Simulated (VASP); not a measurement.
**Si: vibrations by perturbation theory with LDA**

Si:

```
Si
1.0
     0.00000    2.70105    2.70105
     2.70105    0.00000    2.70105
     2.70105    2.70105    0.00000
Si
2
Direct
  0.00000 0.00000 0.00000
  0.25000 0.25000 0.25000
```

```yaml
Program: VASP 6.6.1
Task: vibrations by perturbation theory
Functional: LDA
Potentials_or_basis: VASP PAW LDA potentials, release 64 (Si)
Cutoff: 500 eV
k_mesh: 8 × 8 × 8
Occupations: gaussian, width 0.01 eV
Spin: no spin polarisation
Dipole_correction: no
Further_INCAR_settings: ALGO = Normal; EDIFF = 1e-08; NBANDS = 11; IBRION = 8; NSW = 1
```

- Highest phonon frequency at Γ: 513 cm⁻¹

Phonon frequencies in cm⁻¹ (negative: imaginary):
| q point | frequencies |
| --- | --- |
| (0.000, 0.000, 0.000) | 0 0 0 513 513 513 |

Wall time 35 s on 1 thread of Intel Xeon 8481C (shared host), peak memory 0.2 GiB.
